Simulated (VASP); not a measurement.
# GaSb (P1) in VASP: a series of runs, part 2 of 3

VASP 6.6.1.

## 3. Single point, PBEsol

INCAR reads:

```
ALGO     = Normal         # electronic algorithm
EDIFF    = 1E-6           # SCF threshold, eV
ENCUT    = 520            # plane-wave cutoff, eV
GGA      = PS             # functional
ISIF     = 2              # what is computed and relaxed
ISMEAR   = 0              # smearing method
LASPH    = True           # aspherical terms in the spheres
LCHARG   = False          # write CHGCAR
LREAL    = False          # projectors in reciprocal space
LWAVE    = False          # write WAVECAR
NBANDS   = 16             # bands
NELM     = 60             # most SCF steps
PREC     = Accurate       # precision mode
SIGMA    = 0.02           # smearing width, eV
```

KPOINTS reads:

```
k-points
0
Gamma
  3 3 3
```

POSCAR reads:

```
GaSb
1.0
   -0.0043400000      3.0685300000      3.0725500000
    3.0814400000      0.0152100000      3.0530000000
    3.0687600000      3.0363000000      0.0278900000
Ga Sb
1 1
Direct
    0.9990218203      0.0026102404      0.9963079533
    0.2385500000      0.2593200000      0.2509600000
```

Potentials or basis: VASP PAW PBE potentials, release 64 (Ga_d, Sb).

Command:

```bash
$ cat potpaw_PBE.64/Ga_d/POTCAR potpaw_PBE.64/Sb/POTCAR > POTCAR
$ mpirun -np 1 vasp_std > vasp.out
```

OUTCAR:

```text
EDIFF = 1E-6
   ENCUT = 520
   GGA = PS
   ISIF = 2
   ISMEAR = 0
   LASPH = True
   LREAL = False
   NELM = 60
   PREC = Accurate

 ion  position               nearest neighbor table
   1  0.999  0.003  0.996-   2 2.61   2 2.62   2 2.66   2 2.70
   2  0.239  0.259  0.251-   1 2.61   1 2.62   1 2.66   1 2.70

  LATTYP: Found a triclinic cell.
 ALAT       =     4.3411039418
 B/A-ratio  =     1.4028294758
 C/A-ratio  =     2.2413917862
 COS(alpha) =     0.0003879626
 COS(beta)  =     0.6734435899
 COS(gamma) =     0.7053486803

  Lattice vectors:

 A1 = (  -3.0857800000,   3.0533200000,   0.0195500000)
 A2 = (  -0.0170200000,   6.0896200000,   0.0474400000)
 A3 = (  -9.2359800000,   0.0018100000,  -3.0613400000)

Analysis of symmetry for initial positions (statically):
=====================================================================
 Subroutine PRICEL returns:
 Original cell was already a primitive cell.

 Routine SETGRP: Setting up the symmetry group for a
 triclinic supercell.

 Subroutine GETGRP returns: Found  1 space group operations
 (whereof  1 operations were pure point group operations)
 out of a pool of  2 trial point group operations.

The static configuration has the point symmetry C_1 .

Analysis of symmetry for dynamics (positions and initial velocities):
=====================================================================
 Subroutine PRICEL returns:
 Original cell was already a primitive cell.

 Routine SETGRP: Setting up the symmetry group for a
 triclinic supercell.

 Subroutine GETGRP returns: Found  1 space group operations
 (whereof  1 operations were pure point group operations)
 out of a pool of  2 trial point group operations.

The dynamic configuration has the point symmetry C_1 .

 Subroutine INISYM returns: Found  1 space group operations
 (whereof  1 operations are pure point group operations),
 and found     1 'primitive' translations

----------------------------------------------------------------------------------------

                                     Primitive cell

  volume of cell :      57.1292

  direct lattice vectors                    reciprocal lattice vectors
    -0.004340000  3.068530000  3.072550000    -0.162253142  0.162490905  0.162955072
     3.081440000  0.015210000  3.053000000     0.161801579 -0.165047505  0.165060110
     3.068760000  3.036300000  0.027890000     0.163164915  0.165959278 -0.165511672

  length of vectors
     4.342402411  4.337777405  4.317080435     0.281573670  0.284016320  0.285586038

  position of ions in fractional coordinates (direct lattice)
     0.999021820  0.002610240  0.996307953
     0.238550000  0.259320000  0.250960000

  ion indices of the primitive-cell ions
   primitive index   ion index
                 1           1
                 2           2

----------------------------------------------------------------------------------------

 KPOINTS: k-points

Automatic generation of k-mesh.
 Grid dimensions read from file:
 generate k-points for:    3    3    3

 Generating k-lattice:

  Cartesian coordinates                     Fractional coordinates (reciprocal lattice)
    -0.054084381  0.054163635  0.054318357     0.333333333  0.000000000  0.000000000
     0.053933860 -0.055015835  0.055020037     0.000000000  0.333333333 -0.000000000
     0.054388305  0.055319759 -0.055170557    -0.000000000 -0.000000000  0.333333333

  Length of vectors
     0.093857890  0.094672107  0.095195346

  Shift w.r.t. Gamma in fractional coordinates (k-lattice)
     0.000000000  0.000000000  0.000000000

 Subroutine IBZKPT returns following result:
 ===========================================

 Found     14 irreducible k-points:

 Following reciprocal coordinates:
            Coordinates               Weight
  0.000000  0.000000  0.000000      1.000000
  0.333333  0.000000 -0.000000      2.000000
  0.000000  0.333333  0.000000      2.000000
  0.333333  0.333333  0.000000      2.000000
 -0.333333  0.333333  0.000000      2.000000
  0.000000  0.000000  0.333333      2.000000
  0.333333 -0.000000  0.333333      2.000000
 -0.333333  0.000000  0.333333      2.000000
 -0.000000  0.333333  0.333333      2.000000
  0.333333  0.333333  0.333333      2.000000
 -0.333333  0.333333  0.333333      2.000000
  0.000000 -0.333333  0.333333      2.000000
  0.333333 -0.333333  0.333333      2.000000
 -0.333333 -0.333333  0.333333      2.000000
   k-points           NKPTS =     14   k-points in BZ     NKDIM =     14   number of bands    NBANDS=     16
   number of dos      NEDOS =    301   number of ions     NIONS =      2
   total plane-waves  NPLWV =  32768
   dimension x,y,z NGX =    32 NGY =   32 NGZ =   32
   dimension x,y,z NGXF=    64 NGYF=   64 NGZF=   64
   ions per type =               1   1
   NGX,Y,Z   is equivalent  to a cutoff of  12.25, 12.26, 12.32 a.u.
   NGXF,Y,Z  is equivalent  to a cutoff of  24.50, 24.53, 24.65 a.u.
 SYSTEM =  unknown system
   PREC   = accura    normal or accurate (medium, high low for compatibility)
   ISTART =      0    job   : 0-new  1-cont  2-samecut
   ICHARG =      2    charge: 1-file 2-atom 10-const
   ISPIN  =      1    spin polarized calculation?
   LNONCOLLINEAR =      F non collinear calculations
   LSORBIT =      F    spin-orbit coupling
   LASPH  =      T    aspherical Exc in radial PAW
   ENCUT  =  520.0 eV  38.22 Ry    6.18 a.u.   8.07  8.07  8.03*2*pi/ulx,y,z
   NELM   =     60;   NELMIN=  2; NELMDL= -5     # of ELM steps
   EDIFF  = 0.1E-05   stopping-criterion for ELM
   LREAL  =      F    real-space projection
   EDIFFG = 0.1E-04   stopping-criterion for IOM
   NSW    =      0    number of steps for IOM
   IBRION =     -1    ionic relax: 0-MD 1-quasi-New 2-CG
   NFREE  =      0    steps in history (QN), initial steepest desc. (CG)
   ISIF   =      2    stress and relaxation
   ISYM   =      2    0-nonsym 1-usesym 2-fastsym
   POTIM  = 0.5000    time-step for ionic-motion
   TEBEG  =    0.0;   TEEND  =   0.0 temperature during run
   PSTRESS=    0.0 pullay stress
   NELECT =      18.0000    total number of electrons
   NUPDOWN=      -1.0000    fix difference up-down
   EMIN   =  10.00;   EMAX   =-10.00  energy-range for DOS
   EFERMI =   0.00;   METHOD = LEGACY
   ISMEAR =     0;   SIGMA  =   0.02  broadening in eV -4-tet -1-fermi 0-gaus
   EFERMI_NEDOS =   21; number of points for ismear=-14 and -15
   IALGO  =     38    algorithm
   IMIX   =      4    mixing-type and parameters
     AMIX     =   0.40;   BMIX     =  1.00
     AMIX_MAG =   1.60;   BMIX_MAG =  1.00
  volume/ion in A,a.u.               =      28.56       192.76
  Fermi-wavevector in a.u.,A,eV,Ry     =   1.113985  2.105127 16.884333  1.240963
  Thomas-Fermi vector in A             =   2.250576
   LORBIT       =      0    0 simple, 1 ext, 2 COOP (PROOUT), +10 PAW based schemes
   GGA     = PS    functional components
   LHFCALC =     F    Hartree Fock is set to
   AEXX    =    0.0000 exact exchange contribution
   IVDW    =     0    specifies the selected vdW correction
   LEPSILON=     F    determine dielectric tensor
   LRPA    =     F    only Hartree local field effects (RPA)
 non-spin polarized calculation
 Gauss-broadening in eV      SIGMA  =   0.02
  energy-cutoff  :      520.00
  volume of cell :       57.13
 maximum number of plane-waves:      1549
   NGX = 17   NGY = 17   NGZ = 17

 number of electron      17.9999996 magnetization

 Free energy of the ion-electron system (eV)
  ---------------------------------------------------
  ext. energy  EPLUGINS =         0.00000000
  ---------------------------------------------------
  free energy    TOTEN  =        -7.52431783 eV

  energy without entropy =       -7.52428957  energy(sigma->0) =       -7.52430370

 E-fermi :   4.9151     XC(G=0):  -9.2102

 val. band max:        4.8783141943   @ k =   0.0000   0.0000   0.0000
 cond. band min:       4.9519289754   @ k =   0.0000   0.0000   0.0000
 fundamental gap:      0.0736147811
 Fermi energy:         4.9151215851

 k-point     1 :       0.0000    0.0000    0.0000
  band No.  band energies     occupation
      1     -10.1940      2.00000
      2     -10.1870      2.00000
      3     -10.1868      2.00000
      4     -10.1402      2.00000
      5     -10.1389      2.00000
      6      -6.6736      2.00000
[... 243 lines left out ...]
      3     -10.1716      2.00000
      4     -10.1440      2.00000
      5     -10.1379      2.00000
      6      -4.4129      2.00000
[... 8 lines left out ...]
     15      12.8580      0.00000
     16      16.7300      0.00000

------------------------ aborting loop because EDIFF is reached ----------------------------------------

  FORCE on cell =-STRESS in cart. coord.  units (eV):
  Direction    XX          YY          ZZ          XY          YZ          ZX
  --------------------------------------------------------------------------------------
  -------------------------------------------------------------------------------------
  Total        0.8236434      0.9205701      0.8627999      0.1337530     -0.5582737      0.0340508
  in kB       23.0989014     25.8171900     24.1970360      3.7510748    -15.6566651      0.9549473
  external PRESSURE =      24.3710425 kB  Pullay stress =       0.0000000 kB

 VOLUME and BASIS-vectors are now :
 -----------------------------------------------------------------------------
  energy-cutoff  :      520.00
  volume of cell :       57.13
      direct lattice vectors                 reciprocal lattice vectors
    -0.004340000  3.068530000  3.072550000    -0.162253142  0.162490905  0.162955072
     3.081440000  0.015210000  3.053000000     0.161801579 -0.165047505  0.165060110
     3.068760000  3.036300000  0.027890000     0.163164915  0.165959278 -0.165511672

 POSITION                                       TOTAL-FORCE (eV/Angst)
 -----------------------------------------------------------------------------------
      3.06114      6.09066      3.10530         0.229010      0.005909     -0.015366
      1.56818      1.49793      1.53166        -0.229010     -0.005909      0.015366
 -----------------------------------------------------------------------------------
    total drift:                               -0.000227     -0.000141     -0.000193

  FREE ENERGIE OF THE ION-ELECTRON SYSTEM (eV)
  ---------------------------------------------------
  free  energy   TOTEN  =        -7.5243178275 eV

  energy  without entropy=       -7.5242895668  energy(sigma->0) =       -7.52430370
```

Run time: 26 s. Hardware: 1 thread of Intel Xeon 6975P-C, shared host; peak memory 0.15 GiB.

Results:

- Free energy: -7.5243 eV
- Pressure: 2.4 GPa
- Largest force: 0.230 eV/Å
- Band gap on the k mesh: 0.07 eV, direct

Forces in eV/Å, atoms in the order of the input:
```
Ga   0.229  0.006 -0.015
Sb  -0.229 -0.006  0.015
```

Stress tensor (GPa, compression positive):
```
 2.31  0.38  0.10
 0.38  2.58 -1.57
 0.10 -1.57  2.42
```

Caveat: the k points lie up to 0.60 Å⁻¹ apart; the PAW data sets were made with another functional, which shifts forces and pressure a little; spin-orbit coupling is left out, which moves the levels of the heavy elements.

(Part 2 of 3 ends here.)
